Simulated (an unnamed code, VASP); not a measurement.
**Bi2Se3: VASP beside the unnamed code**

```
Bi Se
1.0
     2.08975    1.20652    9.62944
    -2.08975    1.20652    9.62944
     0.00000   -2.41304    9.62944
Bi Se
2 3
Direct
  0.40080 0.40080 0.40080
  0.59920 0.59920 0.59920
  0.00000 0.00000 0.00000
  0.21170 0.21170 0.21170
  0.78830 0.78830 0.78830
```

Alike in both runs: task single point; functional PBEsol; k mesh 6 × 6 × 6; no spin polarisation.

|  | VASP | unnamed code |
| --- | --- | --- |
| version | VASP 6.6.1 | unnamed code |
| potentials or method | VASP PAW PBE potentials, release 64 (Bi_d, Se), cutoff 520 eV | plane waves, PAW |
| occupations | gaussian, width 0.01 eV | fixed |
| valence electrons in the cell | 48 | 78 |

|  | VASP | unnamed code | unnamed code less VASP |
| --- | --- | --- | --- |
| pressure (GPa) | -1.9 | -1.9 | -0.04 |
| traceless stress, the component that is largest in VASP (GPa) | 0.05 | 0.05 | 0.000 |

VASP's potentials were made for PBE, not for PBEsol. VASP's potentials hold 48 valence electrons a cell and the unnamed code's 78, so a difference there can come from the potentials and not from the codes.

Spin-orbit coupling is off throughout.
